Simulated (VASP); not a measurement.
Set up this calculation in VASP 6.6.1, as the native input.

| Property | Result |
| --- | --- |
| Task | single point |
| Functional | PBEsol |
| Potentials or basis | VASP PAW PBE potentials, release 64 (Cr_pv, Te) |
| Cutoff | 400 eV |
| k mesh | 6 × 6 × 1 |
| Occupations | gaussian, width 0.01 eV |
| Spin | no spin polarisation |
| Dipole correction | yes |
| Further INCAR settings | ALGO = Normal; EDIFF = 1e-06; NBANDS = 19; NELMDL = -8 |

The structure of CrTe2 lies in POSCAR:

```
CrTe2
1.0
    3.4864314210      0.0000000000      0.0000000000
   -1.7432157105      3.0193381791      0.0000000000
    0.0000000000      0.0000000000     31.0453894408
Cr Te
1 2
Direct
    0.3333333333      0.6666666667      0.2898981189
    0.6666666667      0.3333333333      0.3441764709
    0.6666666667      0.3333333333      0.2356197669
```

These files were run (other wordings do the same):

INCAR

```
PREC     = Accurate       # precision mode
ENCUT    = 400            # plane-wave cutoff, eV
EDIFF    = 1E-6           # SCF threshold, eV
ISMEAR   = 0              # smearing method
SIGMA    = 0.01           # smearing width, eV
LREAL    = F              # projectors in reciprocal space
LASPH    = T              # aspherical terms in the spheres
NELM     = 120            # most SCF steps
ALGO     = Normal         # electronic algorithm
ISIF     = 2              # what is computed and relaxed
LWAVE    = F              # write WAVECAR
LCHARG   = F              # write CHGCAR
LDIPOL   = T            
IDIPOL   = 3            
DIPOL    = 0.5 0.5 0.290
GGA      = PS             # functional
NBANDS   = 19             # bands
GGA_COMPAT= F            
NELMDL   = -8
```

KPOINTS

```
Automatic mesh
0
Gamma
  6 6 1
```

Potentials or basis: VASP PAW PBE potentials, release 64 (Cr_pv, Te).

Command:

```sh
$ cat potpaw_PBE.64/Cr_pv/POTCAR potpaw_PBE.64/Te/POTCAR > POTCAR
$ mpirun -np 1 vasp_std > vasp.out
```

It gave:

- Largest force: 0.095 eV/Å
- Band gap on the k mesh: 0.51 eV

Caveat: the PAW data sets were made with another functional, which shifts forces and pressure a little; spin-orbit coupling is left out, which moves the levels of the heavy elements.

Run time: 76 s on 1 thread of Intel Xeon 8481C, with other jobs on the host, peak memory 0.35 GiB.
